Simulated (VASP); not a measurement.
# HoAuCl4 (P4/mmm) in VASP: notebook

Runs on HoAuCl4. Level: PBE. Tasks: single point, relaxation of cell and atoms.

Everything below comes from runs of VASP 6.6.1. Logs are shortened: lines on timing, memory, paths and dates and some standing lists are left out, and cuts for length are marked.

## Step 1: The cell of the first run

The structure is tetragonal, space group P4/mmm (No. 123). The conventional cell has a = 4.218 Å, b = 4.218 Å, c = 7.270 Å, α = 90.00°, β = 90.00°, γ = 90.00°. Ho (site symmetry 4/mmm) has 6 Cl at 2.01 to 2.11 Å within 2.7 Å. Within 4.5 Å of Au (site symmetry 4/mmm) lie 16 Cl at 3.39 to 4.20 Å and 4 Au at 4.22 Å. Within 2.8 Å of Cl (site symmetry mmm) lie 2 Ho at 2.11 Å. Within 2.7 Å of Cl (site symmetry 4mm) lie 1 Ho at 2.01 Å.

The cell was generated, and may not be a known phase.

## Step 2: Single point, PBE

Input file INCAR:

```
SYSTEM = HoAuCl4
ALGO     = Normal         ! electronic algorithm
EDIFF    = 1E-6           ! SCF threshold, eV
ENCUT    = 500            ! plane-wave cutoff, eV
GGA      = PE             ! functional
GGA_COMPAT= .FALSE.      
ISIF     = 2              ! what is computed and relaxed
ISMEAR   = 0              ! smearing method
LASPH    = .TRUE.         ! aspherical terms in the spheres
LCHARG   = .FALSE.        ! write CHGCAR
LMAXMIX  = 6              ! l up to which the mixer works
LREAL    = .FALSE.        ! projectors in reciprocal space
LWAVE    = .FALSE.        ! write WAVECAR
NBANDS   = 33             ! bands
NELM     = 200            ! most SCF steps
PREC     = Accurate       ! precision mode
SIGMA    = 0.1            ! smearing width, eV
```

Input file KPOINTS:

```
k-points
0
G
  4 4 4
  0 0 0
```

Input file POSCAR:

```
HoAuCl4
1.0
    4.2178820700      0.0000000000      0.0000000000
    0.0000000000      4.2178820700      0.0000000000
    0.0000000000      0.0000000000      7.2700992300
Ho Au Cl
1 1 4
Direct
    0.0000000000      0.0000000000      0.0000000000
    0.5000000000      0.5000000000      0.5000000000
    0.5000000000      0.0000000000      0.0000000000
    0.0000000000      0.5000000000      0.0000000000
    0.0000000000      0.0000000000      0.2770000100
    0.0000000000      0.0000000000      0.7229999900
```

Potentials or basis: VASP PAW PBE potentials, release 64 (Ho_3, Au, Cl), 4f in core.

The run is started by

```bash
$ cat potpaw_PBE.64/Ho_3/POTCAR potpaw_PBE.64/Au/POTCAR potpaw_PBE.64/Cl/POTCAR > POTCAR
$ mpirun -np 1 vasp_std > vasp.out
```

OUTCAR:

```text
SYSTEM = HoAuCl4
   EDIFF = 1E-6
   ENCUT = 500
   GGA = PE
   ISIF = 2
   ISMEAR = 0
   LASPH = .TRUE.
   LREAL = .FALSE.
   NELM = 200
   PREC = Accurate

 ion  position               nearest neighbor table
   1  0.000  0.000  0.000-   5 2.01   6 2.01   3 2.11   4 2.11   4 2.11   3 2.11
   2  0.500  0.500  0.500-
   3  0.500  0.000  0.000-   1 2.11   1 2.11
   4  0.000  0.500  0.000-   1 2.11   1 2.11
   5  0.000  0.000  0.277-   1 2.01
   6  0.000  0.000  0.723-   1 2.01

  LATTYP: Found a simple tetragonal cell.
 ALAT       =     4.2178820700
 C/A-ratio  =     1.7236373870

  Lattice vectors:

 A1 = (   4.2178820700,   0.0000000000,   0.0000000000)
 A2 = (   0.0000000000,   4.2178820700,   0.0000000000)
 A3 = (   0.0000000000,   0.0000000000,   7.2700992300)

Analysis of symmetry for initial positions (statically):
=====================================================================
 Subroutine PRICEL returns:
 Original cell was already a primitive cell.

 Routine SETGRP: Setting up the symmetry group for a
 simple tetragonal supercell.

 Subroutine GETGRP returns: Found 16 space group operations
 (whereof 16 operations were pure point group operations)
 out of a pool of 16 trial point group operations.

The static configuration has the point symmetry D_4h.

Analysis of symmetry for dynamics (positions and initial velocities):
=====================================================================
 Subroutine PRICEL returns:
 Original cell was already a primitive cell.

 Routine SETGRP: Setting up the symmetry group for a
 simple tetragonal supercell.

 Subroutine GETGRP returns: Found 16 space group operations
 (whereof 16 operations were pure point group operations)
 out of a pool of 16 trial point group operations.

The dynamic configuration has the point symmetry D_4h.

 Subroutine INISYM returns: Found 16 space group operations
 (whereof 16 operations are pure point group operations),
 and found     1 'primitive' translations

----------------------------------------------------------------------------------------

                                     Primitive cell

  volume of cell :     129.3389

  direct lattice vectors                    reciprocal lattice vectors
     4.217882070  0.000000000  0.000000000     0.237085813  0.000000000  0.000000000
     0.000000000  4.217882070  0.000000000     0.000000000  0.237085813  0.000000000
     0.000000000  0.000000000  7.270099230     0.000000000  0.000000000  0.137549704

  length of vectors
     4.217882070  4.217882070  7.270099230     0.237085813  0.237085813  0.137549704

  position of ions in fractional coordinates (direct lattice)
     0.000000000  0.000000000  0.000000000
     0.500000000  0.500000000  0.500000000
     0.500000000  0.000000000  0.000000000
     0.000000000  0.500000000  0.000000000
     0.000000000  0.000000000  0.277000010
     0.000000000  0.000000000  0.722999990

  ion indices of the primitive-cell ions
   primitive index   ion index
                 1           1
                 2           2
                 3           3
                 4           4
                 5           5
                 6           6

----------------------------------------------------------------------------------------

 KPOINTS: k-points

Automatic generation of k-mesh.
 Grid dimensions read from file:
 generate k-points for:    4    4    4

 Generating k-lattice:

  Cartesian coordinates                     Fractional coordinates (reciprocal lattice)
     0.059271453  0.000000000  0.000000000     0.250000000  0.000000000  0.000000000
     0.000000000  0.059271453  0.000000000     0.000000000  0.250000000  0.000000000
     0.000000000  0.000000000  0.034387426     0.000000000  0.000000000  0.250000000

  Length of vectors
     0.059271453  0.059271453  0.034387426

  Shift w.r.t. Gamma in fractional coordinates (k-lattice)
     0.000000000  0.000000000  0.000000000

 Subroutine IBZKPT returns following result:
 ===========================================

 Found     18 irreducible k-points:

 Following reciprocal coordinates:
            Coordinates               Weight
  0.000000  0.000000  0.000000      1.000000
  0.250000  0.000000  0.000000      4.000000
  0.500000  0.000000  0.000000      2.000000
  0.250000  0.250000  0.000000      4.000000
  0.500000  0.250000  0.000000      4.000000
  0.500000  0.500000  0.000000      1.000000
[... 10 lines left out ...]
  0.500000  0.250000  0.500000      4.000000
  0.500000  0.500000  0.500000      1.000000
   k-points           NKPTS =     18   k-points in BZ     NKDIM =     18   number of bands    NBANDS=     33
   number of dos      NEDOS =    301   number of ions     NIONS =      6
   total plane-waves  NPLWV =  55296
   dimension x,y,z NGX =    32 NGY =   32 NGZ =   54
   dimension x,y,z NGXF=    64 NGYF=   64 NGZF=  108
   ions per type =               1   1   4
   NGX,Y,Z   is equivalent  to a cutoff of  12.61, 12.61, 12.35 a.u.
   NGXF,Y,Z  is equivalent  to a cutoff of  25.23, 25.23, 24.70 a.u.
 SYSTEM =  HoAuCl4
   PREC   = accura    normal or accurate (medium, high low for compatibility)
   ISTART =      0    job   : 0-new  1-cont  2-samecut
   ICHARG =      2    charge: 1-file 2-atom 10-const
   ISPIN  =      1    spin polarized calculation?
   LNONCOLLINEAR =      F non collinear calculations
   LSORBIT =      F    spin-orbit coupling
   LASPH  =      T    aspherical Exc in radial PAW
   ENCUT  =  500.0 eV  36.75 Ry    6.06 a.u.   7.69  7.69 13.26*2*pi/ulx,y,z
   NELM   =    200;   NELMIN=  2; NELMDL= -5     # of ELM steps
   EDIFF  = 0.1E-05   stopping-criterion for ELM
   LREAL  =      F    real-space projection
   EDIFFG = 0.1E-04   stopping-criterion for IOM
   NSW    =      0    number of steps for IOM
   IBRION =     -1    ionic relax: 0-MD 1-quasi-New 2-CG
   NFREE  =      0    steps in history (QN), initial steepest desc. (CG)
   ISIF   =      2    stress and relaxation
   ISYM   =      2    0-nonsym 1-usesym 2-fastsym
   POTIM  = 0.5000    time-step for ionic-motion
   TEBEG  =    0.0;   TEEND  =   0.0 temperature during run
   PSTRESS=    0.0 pullay stress
   NELECT =      48.0000    total number of electrons
   NUPDOWN=      -1.0000    fix difference up-down
   EMIN   =  10.00;   EMAX   =-10.00  energy-range for DOS
   EFERMI =   0.00;   METHOD = LEGACY
   ISMEAR =     0;   SIGMA  =   0.10  broadening in eV -4-tet -1-fermi 0-gaus
   EFERMI_NEDOS =   21; number of points for ismear=-14 and -15
   IALGO  =     38    algorithm
   IMIX   =      4    mixing-type and parameters
     AMIX     =   0.40;   BMIX     =  1.00
     AMIX_MAG =   1.60;   BMIX_MAG =  1.00
  volume/ion in A,a.u.               =      21.56       145.47
  Fermi-wavevector in a.u.,A,eV,Ry     =   1.176465  2.223196 18.831399  1.384069
  Thomas-Fermi vector in A             =   2.312828
   LORBIT       =      0    0 simple, 1 ext, 2 COOP (PROOUT), +10 PAW based schemes
   GGA     = PE    functional components
   LHFCALC =     F    Hartree Fock is set to
   AEXX    =    0.0000 exact exchange contribution
   IVDW    =     0    specifies the selected vdW correction
   LEPSILON=     F    determine dielectric tensor
   LRPA    =     F    only Hartree local field effects (RPA)
 non-spin polarized calculation
 Gauss-broadening in eV      SIGMA  =   0.10
  energy-cutoff  :      500.00
  volume of cell :      129.34
 maximum number of plane-waves:      3315
 NGX is ok and might be reduce to    32
   NGX = 15   NGY = 15   NGZ = 27

 number of electron      47.9999991 magnetization

 Free energy of the ion-electron system (eV)
  ---------------------------------------------------
  ext. energy  EPLUGINS =         0.00000000
  ---------------------------------------------------
  free energy    TOTEN  =        -6.71602973 eV

  energy without entropy =       -6.68835920  energy(sigma->0) =       -6.70219446

 E-fermi :   3.2913     XC(G=0):  -9.5025

 val. band max:        3.2910175731   @ k =   0.2500   0.2500   0.5000
 cond. band min:       3.2932568010   @ k =   0.5000   0.0000   0.0000
 fundamental gap:      0.0022392279
 Fermi energy:         3.2913058823

 k-point     1 :       0.0000    0.0000    0.0000
  band No.  band energies     occupation
      1     -20.3814      2.00000
      2     -19.1199      2.00000
      3     -19.1199      2.00000
      4     -13.1833      2.00000
      5     -12.4422      2.00000
      6     -12.3381      2.00000
[... 25 lines left out ...]
     32      11.2268      0.00000
     33      11.3670      0.00000

 k-point     2 :       0.2500    0.0000    0.0000
  band No.  band energies     occupation
      1     -20.3715      2.00000
      2     -19.5776      2.00000
      3     -19.1103      2.00000
      4     -12.8999      2.00000
      5     -12.3292      2.00000
      6     -11.3088      2.00000
[... 25 lines left out ...]
     32      11.1456      0.00000
     33      11.4791      0.00000

 k-point     3 :       0.5000    0.0000    0.0000
  band No.  band energies     occupation
      1     -20.3615      2.00000
      2     -19.9487      2.00000
      3     -19.1006      2.00000
      4     -12.8296      2.00000
      5     -12.3042      2.00000
      6      -9.9983      2.00000
[... 25 lines left out ...]
     32      11.5700      0.00000
     33      12.1084      0.00000

 k-point     4 :       0.2500    0.2500    0.0000
  band No.  band energies     occupation
      1     -20.3616      2.00000
      2     -19.5728      2.00000
      3     -19.5602      2.00000
      4     -12.4845      2.00000
      5     -11.4665      2.00000
      6     -11.1643      2.00000
[... 457 lines left out ...]
     32      11.8705      0.00000
     33      12.7002      0.00000

 k-point    17 :       0.5000    0.2500    0.5000
  band No.  band energies     occupation
      1     -20.3543      2.00000
      2     -19.9368      2.00000
      3     -19.5554      2.00000
      4     -12.2762      2.00000
      5     -11.2975      2.00000
      6     -10.2718      2.00000
[... 25 lines left out ...]
     32      12.0353      0.00000
     33      12.4254      0.00000

 k-point    18 :       0.5000    0.5000    0.5000
  band No.  band energies     occupation
      1     -20.3444      2.00000
      2     -19.9249      2.00000
      3     -19.9249      2.00000
      4     -12.2263      2.00000
      5     -10.2483      2.00000
      6      -9.5683      2.00000
[... 25 lines left out ...]
     32      12.4082      0.00000
     33      12.9043      0.00000

------------------------ aborting loop because EDIFF is reached ----------------------------------------

  FORCE on cell =-STRESS in cart. coord.  units (eV):
  Direction    XX          YY          ZZ          XY          YZ          ZX
  --------------------------------------------------------------------------------------
  -------------------------------------------------------------------------------------
  Total       48.1610152     48.1610152     64.6082133      0.0000000     -0.0000000      0.0000000
  in kB      596.5914308    596.5914308    800.3300225      0.0000000     -0.0000000      0.0000000
  external PRESSURE =     664.5042947 kB  Pullay stress =       0.0000000 kB

 VOLUME and BASIS-vectors are now :
 -----------------------------------------------------------------------------
  energy-cutoff  :      500.00
  volume of cell :      129.34
      direct lattice vectors                 reciprocal lattice vectors
     4.217882070  0.000000000  0.000000000     0.237085813  0.000000000  0.000000000
     0.000000000  4.217882070  0.000000000     0.000000000  0.237085813  0.000000000
     0.000000000  0.000000000  7.270099230     0.000000000  0.000000000  0.137549704

 POSITION                                       TOTAL-FORCE (eV/Angst)
 -----------------------------------------------------------------------------------
      0.00000      0.00000      0.00000        -0.000000     -0.000000     -0.000000
      2.10894      2.10894      3.63505        -0.000000     -0.000000     -0.000000
      2.10894      0.00000      0.00000        -0.000000     -0.000000     -0.000000
      0.00000      2.10894      0.00000        -0.000000     -0.000000     -0.000000
      0.00000      0.00000      2.01382        -0.000000     -0.000000     15.668945
      0.00000      0.00000      5.25628         0.000000      0.000000    -15.668945
 -----------------------------------------------------------------------------------
    total drift:                                0.000000      0.000000      0.000000

  FREE ENERGIE OF THE ION-ELECTRON SYSTEM (eV)
  ---------------------------------------------------
  free  energy   TOTEN  =        -6.7160297254 eV

  energy  without entropy=       -6.6883591957  energy(sigma->0) =       -6.70219446
```

It took 49 s on 1 thread of Intel Xeon 6975P-C (Granite Rapids), shared host; peak memory 0.26 GiB.

What came out:

| Quantity | Value |
| --- | --- |
| Free energy | -6.7160 eV |
| Pressure | 66.5 GPa |
| Largest force | 15.669 eV/Å |
| Band gap on the k mesh | zero (bands 24 and 25 overlap by 0.07 eV) |

Forces on the atoms (eV/Å):
```
Ho    0.000   0.000   0.000
Au    0.000   0.000   0.000
Cl    0.000   0.000   0.000
Cl    0.000   0.000   0.000
Cl    0.000   0.000  15.669
Cl    0.000   0.000 -15.669
```

Caveat: the k points lie up to 0.37 Å⁻¹ apart; spin-orbit coupling is left out, which moves the levels of the heavy elements; the 4f electrons are frozen in the core, so they carry no moment and show no levels; the run has no spin polarisation; forces of over 1 eV/Å act on the atoms, so gaps and moduli don't describe the material at rest. With open d or f shells a metallic result of PBE can be an artefact of self-interaction; +U or a hybrid may open a gap.

## Step 3: Single point, PBE

This run uses another cell than the first one, of 37.66 Å³/atom.

Input file INCAR:

```
PREC = Accurate ; ENCUT = 500
EDIFF = 1E-6 ; ISMEAR = 0
SIGMA = 0.1 ; LREAL = F
LASPH = T ; NELM = 200
ALGO = Normal ; ISIF = 2
LWAVE = F ; LCHARG = F
GGA = PE ; NBANDS = 33
GGA_COMPAT = F ; LMAXMIX = 6
```

Input file KPOINTS:

```
regular mesh
0
Gamma
  4 4 4
```

Input file POSCAR:

```
HoAuCl4
1.0
    5.1401090329      0.0000000000      0.0000000000
    0.0000000000      5.1401090329      0.0000000000
    0.0000000000      0.0000000000      8.5512953089
Ho Au Cl
1 1 4
Direct
    0.0000000000      0.0000000000      0.0000000000
    0.5000000000      0.5000000000      0.5000000000
    0.5000000000      0.0000000000      0.0000000000
    0.0000000000      0.5000000000      0.0000000000
    0.0000000000      0.0000000000      0.3069565596
    0.0000000000      0.0000000000      0.6930434404
```

Potentials or basis: VASP PAW PBE potentials, release 64 (Ho_3, Au, Cl), 4f in core.

The run is started by

```bash
$ cat potpaw_PBE.64/Ho_3/POTCAR potpaw_PBE.64/Au/POTCAR potpaw_PBE.64/Cl/POTCAR > POTCAR
$ mpirun -np 1 vasp_std > vasp.out
```

Run time: 72 s. Hardware: 1 thread of Intel Xeon 6975P-C (Granite Rapids), shared host; peak memory 0.38 GiB.

It converged, with:

```
Free energy            : -21.1331 eV
Pressure               : 0.0 GPa
Largest force          : 0.013 eV/Å
Band gap on the k mesh : 0.14 eV
```

Forces in eV/Å, atoms in the order of the input:
```
Ho   0.000  0.000  0.000
Au   0.000  0.000  0.000
Cl   0.000  0.000  0.000
Cl   0.000  0.000  0.000
Cl   0.000  0.000  0.013
Cl   0.000  0.000 -0.013
```

Levels at points of the mesh, in eV from the valence-band top:
```csv
k point,band 21,band 22,band 23,band 24,band 25,band 26,band 27,band 28
"(0.00, 0.00, 0.00)",-0.59,-0.58,-0.58,0.00,0.14,4.03,4.92,4.92
"(0.50, 0.00, 0.00)",-0.63,-0.43,-0.17,-0.07,0.88,4.98,5.22,5.62
"(0.50, 0.50, 0.00)",-0.30,-0.22,-0.10,-0.10,0.48,5.93,6.06,6.06
"(0.00, 0.00, 0.50)",-0.84,-0.84,-0.31,-0.31,0.37,4.03,4.79,4.79
"(0.50, 0.00, 0.50)",-0.67,-0.63,-0.58,-0.34,0.88,4.88,5.45,5.63
"(0.50, 0.50, 0.50)",-0.47,-0.38,-0.38,-0.30,0.47,5.66,5.66,6.28
```

Caveat: spin-orbit coupling is left out, which moves the levels of the heavy elements; the 4f electrons are frozen in the core, so they carry no moment and show no levels. A k mesh can miss the band edges.

(Part 1 of 2 ends here.)

The gap in the log of VASP goes by the Fermi energy; the results here count the filled bands.